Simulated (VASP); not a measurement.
Wanted: the native input for a VASP 6.6.1 run.

* Task: single point
* Functional: LDA
* Potentials or basis: VASP PAW LDA potentials, release 64 (Sb)
* Cutoff: 520 eV
* k mesh: 6 × 6 × 6
* Occupations: gaussian, width 0.1 eV
* Spin: no spin polarisation
* Dipole correction: no
* Further INCAR settings: ALGO = Normal; EDIFF = 1e-06; NBANDS = 12

The structure of Sb lies in POSCAR:

```
Sb
1.0
    2.1506000000      1.2416494900      3.7440000000
   -2.1506000000      1.2416494900      3.7440000000
    0.0000000000     -2.4832989800      3.7440000000
Sb
2
Direct
    0.2336400000      0.2336400000      0.2336400000
    0.7663600000      0.7663600000      0.7663600000
```

The input as run:

INCAR

```
SYSTEM = Sb
PREC = Accurate
ENCUT = 520
EDIFF = 1E-6
ISMEAR = 0
SIGMA = 0.1
LREAL = .FALSE.
LASPH = .TRUE.
NELM = 60
ALGO = Normal
ISIF = 2
LWAVE = .FALSE.
LCHARG = .FALSE.
NBANDS = 12
```

KPOINTS

```
regular mesh
0
G
  6 6 6
  0 0 0
```

Potentials or basis: VASP PAW LDA potentials, release 64 (Sb).

Command:

```bash
$ cat potpaw_LDA.64/Sb/POTCAR > POTCAR
$ mpirun -np 1 vasp_std > vasp.out
```

Results of the run:

```json
{
  "Pressure": "-0.5 GPa",
  "Largest force": "0.008 eV/Å",
  "Band gap on the k mesh": "zero (bands 5 and 6 overlap by 0.28 eV)"
}
```

Caveat: spin-orbit coupling is left out, which moves the levels of the heavy elements.

It took 8.7 s on 1 thread of AMD EPYC 9R45 96-Core Processor (Zen 5) (shared host), peak memory 0.14 GiB.
